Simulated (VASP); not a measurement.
# Si13O24 (a cell with a defect) in VASP: relaxation of the atoms with PBE

Aim: the relaxation of the atoms of Si13O24 (a cell with a defect) with PBE.

All numbers are computed with VASP 6.6.1; they aren't measurements. Logs are shortened: lines on timing, memory, paths and dates and some standing lists are left out, and cuts for length are marked.

### 1 The cell of the first run

The cell holds a defect, 37 atoms: a = 6.971 Å, b = 6.971 Å, c = 9.250 Å, α = 70.63°, β = 70.63°, γ = 70.14°.

### 2 Relaxation of the atoms, PBE

File INCAR:

```
  PREC = Accurate
  ENCUT = 520
  EDIFF = 1E-6
  ISMEAR = -1
  SIGMA = 0.05
  LREAL = Auto
  LASPH = True
  NELM = 100
  ALGO = Normal
  ISIF = 2
  LWAVE = False
  LCHARG = False
  GGA = PE
  IBRION = 2
  NSW = 45
  EDIFFG = -0.08
  LUSENCCL = False
```

File KPOINTS:

```
regular mesh
0
Gamma
  2 2 1
```

File POSCAR:

```
Si13O24
1.0
   -2.3125000000      4.0053670000      5.2160000000
    4.6250000000      0.0000000000      5.2160000000
    4.6250000000      8.0107350000      0.0000000000
Si O
13 24
Direct
    0.9422667000      0.3910667000      0.0288667000
    0.5577333000      0.1089333000      0.9455333000
    0.0000000000      0.0000000000      0.2756000000
    0.9422667000      0.3910667000      0.5288667000
    0.5577333000      0.1089333000      0.4455333000
    0.0000000000      0.0000000000      0.7756000000
    0.4422667000      0.8910667000      0.2788667000
    0.0577333000      0.6089333000      0.1955333000
    0.5000000000      0.5000000000      0.5256000000
    0.4422667000      0.8910667000      0.7788667000
    0.0577333000      0.6089333000      0.6955333000
    0.5000000000      0.5000000000      0.0256000000
    0.2436378000      0.5823756000      0.8778515000
    0.0740000000      0.1666000000      0.1156000000
    0.9858667000      0.5880667000      0.0533667000
    0.3010333000      0.6062333000      0.1505833000
    0.4260000000      0.3334000000      0.9859000000
    0.5141333000      0.9119333000      0.0903333000
    0.1989667000      0.8937667000      0.3542167000
    0.0740000000      0.1666000000      0.6156000000
    0.9858667000      0.5880667000      0.5533667000
    0.3010333000      0.6062333000      0.6505833000
    0.4260000000      0.3334000000      0.4859000000
    0.5141333000      0.9119333000      0.5903333000
    0.1989667000      0.8937667000      0.8542167000
    0.5740000000      0.6666000000      0.3656000000
    0.4858667000      0.0880667000      0.3033667000
    0.8010333000      0.1062333000      0.4005833000
    0.9260000000      0.8334000000      0.2359000000
    0.0141333000      0.4119333000      0.3403333000
    0.6989667000      0.3937667000      0.6042167000
    0.5740000000      0.6666000000      0.8656000000
    0.4858667000      0.0880667000      0.8033667000
    0.8010333000      0.1062333000      0.9005833000
    0.9260000000      0.8334000000      0.7359000000
    0.0141333000      0.4119333000      0.8403333000
    0.6989667000      0.3937667000      0.1042167000
```

Potentials or basis: VASP PAW PBE potentials, release 64 (Si, O).

The run is started by

```sh
> cat potpaw_PBE.64/Si/POTCAR potpaw_PBE.64/O/POTCAR > POTCAR
> mpirun -np 1 vasp_std > vasp.out
```

OUTCAR:

```text
PREC = Accurate
   ENCUT = 520
   EDIFF = 1E-6
   ISMEAR = -1
   LREAL = Auto
   LASPH = True
   NELM = 100
   ISIF = 2
   GGA = PE
   IBRION = 2
   NSW = 45
   EDIFFG = -0.08

 ion  position               nearest neighbor table
   1  0.942  0.391  0.029-  37 1.60  15 1.60  14 1.62  36 1.62  13 2.62   8 2.92   3 2.92  12 2.92
                            11 2.92
   2  0.558  0.109  0.946-  34 1.60  18 1.60  33 1.62  17 1.62  10 2.92   6 2.92   7 2.92  12 2.92

   3  0.000  0.000  0.276-  29 1.60  14 1.60  28 1.62  19 1.62   1 2.92   5 2.92   7 2.92   8 2.92
[... 13 lines left out ...]
  10  0.442  0.891  0.779-  25 1.60  33 1.60  32 1.62  24 1.62  13 2.69   2 2.92  12 2.92   6 2.92
                             5 2.92
  11  0.058  0.609  0.696-  22 1.60  36 1.60  21 1.62  35 1.62  13 2.37   4 2.92   9 2.92   1 2.92
                             6 2.92
  12  0.500  0.500  0.026-  17 1.60  32 1.60  16 1.62  37 1.62  13 2.41  10 2.92   8 2.92   1 2.92
                             2 2.92
  13  0.244  0.582  0.878-  17 1.95  22 1.97  15 1.98  25 2.03  11 2.37  12 2.41  36 2.45  32 2.52
                             1 2.62  10 2.69   8 2.83   6 2.85
  14  0.074  0.167  0.116-   3 1.60   1 1.62
  15  0.986  0.588  0.053-   1 1.60   8 1.62  13 1.98
  16  0.301  0.606  0.151-   8 1.60  12 1.62
  17  0.426  0.333  0.986-  12 1.60   2 1.62  13 1.95
  18  0.514  0.912  0.090-   2 1.60   7 1.62
  19  0.199  0.894  0.354-   7 1.60   3 1.62
  20  0.074  0.167  0.616-   6 1.60   4 1.62
  21  0.986  0.588  0.553-   4 1.60  11 1.62
  22  0.301  0.606  0.651-  11 1.60   9 1.62  13 1.97
  23  0.426  0.333  0.486-   9 1.60   5 1.62
  24  0.514  0.912  0.590-   5 1.60  10 1.62
  25  0.199  0.894  0.854-  10 1.60   6 1.62  13 2.03
  26  0.574  0.667  0.366-   9 1.60   7 1.62
  27  0.486  0.088  0.303-   7 1.60   5 1.62
  28  0.801  0.106  0.401-   5 1.60   3 1.62
  29  0.926  0.833  0.236-   3 1.60   8 1.62
  30  0.014  0.412  0.340-   8 1.60   4 1.62
  31  0.699  0.394  0.604-   4 1.60   9 1.62
  32  0.574  0.667  0.866-  12 1.60  10 1.62  13 2.52
  33  0.486  0.088  0.803-  10 1.60   2 1.62
  34  0.801  0.106  0.901-   2 1.60   6 1.62
  35  0.926  0.833  0.736-   6 1.60  11 1.62
  36  0.014  0.412  0.840-  11 1.60   1 1.62  13 2.45
  37  0.699  0.394  0.104-   1 1.60  12 1.62

  LATTYP: Found a base centered monoclinic cell.
 ALAT       =    11.4112771001
 B/A-ratio  =     0.7020015962
 C/A-ratio  =     0.8106016471
 COS(beta)  =    -0.4053007856

  Lattice vectors:

 A1 = (   2.3125000000,  -4.0053670000,  -5.2160000000)
 A2 = (  -4.6250000000,   0.0000000000,  -5.2160000000)
 A3 = (   4.6250000000,   8.0107350000,   0.0000000000)

Analysis of symmetry for initial positions (statically):
=====================================================================
 Subroutine PRICEL returns:
 Original cell was already a primitive cell.

 Routine SETGRP: Setting up the symmetry group for a
 base centered monoclinic supercell.

 Subroutine GETGRP returns: Found  1 space group operations
 (whereof  1 operations were pure point group operations)
 out of a pool of  4 trial point group operations.

The static configuration has the point symmetry C_1 .

Analysis of symmetry for dynamics (positions and initial velocities):
=====================================================================
 Subroutine PRICEL returns:
 Original cell was already a primitive cell.

 Routine SETGRP: Setting up the symmetry group for a
 base centered monoclinic supercell.

 Subroutine GETGRP returns: Found  1 space group operations
 (whereof  1 operations were pure point group operations)
 out of a pool of  4 trial point group operations.

The dynamic configuration has the point symmetry C_1 .

 Subroutine INISYM returns: Found  1 space group operations
 (whereof  1 operations are pure point group operations),
 and found     1 'primitive' translations

----------------------------------------------------------------------------------------

                                     Primitive cell

  volume of cell :     386.5019

[... 122 lines left out ...]
|                                                                             |
|     Results are often still useful ...                                      |
|                                                                             |
 -----------------------------------------------------------------------------

 Subroutine IBZKPT returns following result:
 ===========================================

 Found      4 irreducible k-points:

 Following reciprocal coordinates:
            Coordinates               Weight
  0.000000  0.000000  0.000000      1.000000
  0.500000  0.000000  0.000000      1.000000
  0.000000  0.500000  0.000000      1.000000
  0.500000  0.500000  0.000000      1.000000
   k-points           NKPTS =      4   k-points in BZ     NKDIM =      4   number of bands    NBANDS=    117
   number of dos      NEDOS =    301   number of ions     NIONS =     37
   total plane-waves  NPLWV = 204120
   dimension x,y,z NGX =    54 NGY =   54 NGZ =   70
   dimension x,y,z NGXF=   108 NGYF=  108 NGZF=  140
   ions per type =              13  24
   NGX,Y,Z   is equivalent  to a cutoff of  12.88, 12.88, 12.58 a.u.
   NGXF,Y,Z  is equivalent  to a cutoff of  25.76, 25.76, 25.16 a.u.
 SYSTEM =  unknown system
   PREC   = accura    normal or accurate (medium, high low for compatibility)
   ISTART =      0    job   : 0-new  1-cont  2-samecut
   ICHARG =      2    charge: 1-file 2-atom 10-const
   ISPIN  =      1    spin polarized calculation?
   LNONCOLLINEAR =      F non collinear calculations
   LSORBIT =      F    spin-orbit coupling
   LASPH  =      T    aspherical Exc in radial PAW
   ENCUT  =  520.0 eV  38.22 Ry    6.18 a.u.  12.96 12.96 17.20*2*pi/ulx,y,z
   NELM   =    100;   NELMIN=  2; NELMDL= -5     # of ELM steps
   EDIFF  = 0.1E-05   stopping-criterion for ELM
   LREAL  =      T    real-space projection
   EDIFFG = -.8E-01   stopping-criterion for IOM
   NSW    =     45    number of steps for IOM
   IBRION =      2    ionic relax: 0-MD 1-quasi-New 2-CG
   NFREE  =      1    steps in history (QN), initial steepest desc. (CG)
   ISIF   =      2    stress and relaxation
   ISYM   =      2    0-nonsym 1-usesym 2-fastsym
   POTIM  = 0.5000    time-step for ionic-motion
   TEBEG  =    0.0;   TEEND  =   0.0 temperature during run
   PSTRESS=    0.0 pullay stress
   NELECT =     196.0000    total number of electrons
   NUPDOWN=      -1.0000    fix difference up-down
   EMIN   =  10.00;   EMAX   =-10.00  energy-range for DOS
   EFERMI =   0.00;   METHOD = LEGACY
   ISMEAR =    -1;   SIGMA  =   0.05  broadening in eV -4-tet -1-fermi 0-gaus
   EFERMI_NEDOS =   21; number of points for ismear=-14 and -15
   IALGO  =     38    algorithm
   IMIX   =      4    mixing-type and parameters
     AMIX     =   0.40;   BMIX     =  1.00
     AMIX_MAG =   1.60;   BMIX_MAG =  1.00
  volume/ion in A,a.u.               =      10.45        70.49
  Fermi-wavevector in a.u.,A,eV,Ry     =   1.305498  2.467034 23.188759  1.704326
  Thomas-Fermi vector in A             =   2.436363
   LORBIT       =      0    0 simple, 1 ext, 2 COOP (PROOUT), +10 PAW based schemes
   GGA     = PE    functional components
   LHFCALC =     F    Hartree Fock is set to
   AEXX    =    0.0000 exact exchange contribution
   IVDW    =     0    specifies the selected vdW correction
   LEPSILON=     F    determine dielectric tensor
   LRPA    =     F    only Hartree local field effects (RPA)
 conjugate gradient relaxation of ions
 non-spin polarized calculation
  energy-cutoff  :      520.00
  volume of cell :      386.50
 maximum number of plane-waves:     10386
 NGX is ok and might be reduce to    54

--------------------------------------- Ionic step        1  -------------------------------------------

 number of electron     195.9999950 magnetization

 Free energy of the ion-electron system (eV)
  ---------------------------------------------------
  ext. energy  EPLUGINS =         0.00000000
  ---------------------------------------------------
  free energy    TOTEN  =      -274.23944978 eV

  energy without entropy =     -274.22544068  energy(sigma->0) =     -274.23244523

------------------------ aborting loop because EDIFF is reached ----------------------------------------

  FORCE on cell =-STRESS in cart. coord.  units (eV):
  Direction    XX          YY          ZZ          XY          YZ          ZX
  --------------------------------------------------------------------------------------
  -------------------------------------------------------------------------------------
  Total       57.9275252     54.6314669     74.4921689      0.2481234      1.4936401      0.3955970
  in kB      240.1286005    226.4653573    308.7944842      1.0285527      6.1916284      1.6398792
  external PRESSURE =     258.4628140 kB  Pullay stress =       0.0000000 kB
[... 194 lines left out ...]
  FREE ENERGIE OF THE ION-ELECTRON SYSTEM (eV)
  ---------------------------------------------------
  free  energy   TOTEN  =      -276.8346120719 eV

  energy  without entropy=     -276.8346120532  energy(sigma->0) =     -276.83461206

[... ionic steps 4 to 39 ...]

--------------------------------------- Ionic step       40  -------------------------------------------

 number of electron     196.0000017 magnetization

------------------------ aborting loop because EDIFF is reached ----------------------------------------
[... 137 lines left out ...]
--------------------------------------- Ionic step       42  -------------------------------------------

 number of electron     196.0000005 magnetization

 Free energy of the ion-electron system (eV)
  ---------------------------------------------------
  ext. energy  EPLUGINS =         0.00000000
  ---------------------------------------------------
  free energy    TOTEN  =      -279.38115265 eV

  energy without entropy =     -279.38115265  energy(sigma->0) =     -279.38115265

 E-fermi :   7.4578     XC(G=0): -10.4148

 val. band max:        6.2309220928   @ k =   0.0000   0.5000   0.0000
 cond. band min:       9.1203806807   @ k =   0.0000   0.5000   0.0000
 fundamental gap:      2.8894585879
 Fermi energy:         7.4577682130

 k-point     1 :       0.0000    0.0000    0.0000
  band No.  band energies     occupation
      1     -16.9466      2.00000
      2     -16.4778      2.00000
      3     -16.1188      2.00000
      4     -15.8089      2.00000
      5     -15.6553      2.00000
      6     -15.4257      2.00000
[... 441 lines left out ...]
    109      12.5111      0.00000
    110      12.7194      0.00000
 [bands above 110 left out]

------------------------ aborting loop because EDIFF is reached ----------------------------------------

  FORCE on cell =-STRESS in cart. coord.  units (eV):
  Direction    XX          YY          ZZ          XY          YZ          ZX
  --------------------------------------------------------------------------------------
  -------------------------------------------------------------------------------------
  Total       42.5108829     41.1186915     47.0293292      0.4132939     -8.0109242      0.7657445
  in kB      176.2215593    170.4504693    194.9520020      1.7132387    -33.2079095      3.1742621
  external PRESSURE =     180.5413435 kB  Pullay stress =       0.0000000 kB
[... 52 lines left out ...]
  FREE ENERGIE OF THE ION-ELECTRON SYSTEM (eV)
  ---------------------------------------------------
  free  energy   TOTEN  =      -279.3811526486 eV

  energy  without entropy=     -279.3811526486  energy(sigma->0) =     -279.38115265

 reached required accuracy - stopping structural energy minimisation
```

It took 31 min on 1 × NVIDIA H100 80GB with 1 thread of AMD EPYC 7R13 (Zen 3), shared host; peak memory 1.5 GiB.

Results:

| Item | Value |
| --- | --- |
| Free energy | -279.3812 eV |
| Energy gained by relaxing | 139.0 meV/atom |
| Ionic steps | 42 |
| Pressure after relaxing | 18.1 GPa |
| Largest force after relaxing | 0.075 eV/Å |
| Band gap on the k mesh | 2.89 eV |

Forces in eV/Å, atoms in the order of the input:
```
Si  -0.002  0.001 -0.030
Si   0.018  0.011  0.005
Si  -0.015  0.009  0.023
Si   0.016 -0.015  0.018
Si  -0.014  0.038  0.006
Si   0.017 -0.002  0.047
Si  -0.026 -0.021 -0.005
Si   0.002  0.017 -0.034
Si   0.004  0.042  0.004
Si   0.000 -0.020  0.005
Si   0.016  0.050  0.005
Si  -0.015 -0.013  0.004
Si  -0.045  0.007  0.009
O   -0.026  0.008 -0.003
O   -0.017 -0.027  0.031
O    0.013  0.013 -0.011
O   -0.009 -0.028 -0.004
O   -0.024  0.042  0.000
O    0.010  0.007 -0.012
O    0.029  0.016  0.013
O    0.010 -0.030  0.004
O    0.009 -0.021  0.030
O   -0.014 -0.013  0.004
O   -0.033  0.016 -0.019
O   -0.035  0.012 -0.038
O    0.001 -0.005  0.022
O    0.016 -0.043 -0.036
O    0.005  0.018 -0.007
O    0.051 -0.029 -0.033
O    0.025  0.022  0.031
O    0.004 -0.026 -0.007
O    0.003 -0.020  0.011
O    0.008  0.047  0.024
O    0.030 -0.021  0.006
O    0.023 -0.056 -0.010
O    0.001  0.016  0.013
O   -0.034 -0.001 -0.067
```

The path:
```
step  energy change (eV)  largest force (eV/Å)  pressure (GPa)
   1              0.0000                5.2721           25.85
   3             -2.5952                3.8027           22.40
   5             -3.9882                1.3897           17.56
   7             -4.2855                0.8381           16.59
   9             -4.4439                1.0136           16.62
  11             -4.6094                0.8387           17.17
  13             -4.7429                0.8116           17.87
  15             -4.8346                0.5849           18.21
  17             -4.9056                0.7312           18.31
  19             -4.9778                0.4492           18.06
  21             -5.0266                0.4739           17.75
  23             -5.0622                0.4413           17.72
  25             -5.0841                0.3057           17.90
  27             -5.1006                0.3028           18.18
  29             -5.1128                0.2109           18.26
  31             -5.1192                0.2352           18.16
  33             -5.1260                0.1771           17.95
  35             -5.1305                0.1430           17.85
  37             -5.1333                0.1072           17.87
  39             -5.1366                0.1211           17.92
  41             -5.1393                0.1163           18.01
  42             -5.1417                0.0751           18.05
```

Final structure:
```
Si O
1.0
    -2.31250    4.00537    5.21600
     4.62500    0.00000    5.21600
     4.62500    8.01074    0.00000
Si O
13 24
Direct
  0.91630 0.38494 0.02526
  0.56579 0.09146 0.95648
  0.00448 0.00016 0.27079
  0.93658 0.40334 0.53784
  0.56855 0.10088 0.44070
  0.99491 0.01351 0.76008
  0.45625 0.86995 0.27528
  0.05167 0.60124 0.21481
  0.50997 0.49086 0.51567
  0.46600 0.90026 0.77623
  0.05493 0.62398 0.70382
  0.47383 0.51348 0.02332
  0.21603 0.61509 0.88725
  0.06434 0.16632 0.10255
  0.99233 0.57468 0.06153
  0.29586 0.59541 0.17673
  0.44150 0.28288 0.03397
  0.52972 0.88041 0.08897
  0.20605 0.89693 0.34255
  0.08619 0.18545 0.61472
  0.98026 0.60350 0.55572
  0.30415 0.63318 0.60600
  0.43077 0.31972 0.48460
  0.53263 0.90522 0.59322
  0.20443 0.89753 0.84051
  0.59911 0.64526 0.35062
  0.50062 0.06296 0.30678
  0.81045 0.10971 0.39473
  0.92077 0.83344 0.23423
  0.99972 0.40282 0.35281
  0.69158 0.39391 0.61375
  0.59415 0.68790 0.87508
  0.47122 0.10972 0.81135
  0.81316 0.08575 0.90622
  0.91336 0.87477 0.69535
  0.97116 0.41384 0.83625
  0.67480 0.41190 0.11207
```

Caveat: the k points lie up to 0.74 Å⁻¹ apart; the relaxation stopped at a loose force limit of 0.08 eV/Å, so its end isn't a converged minimum.
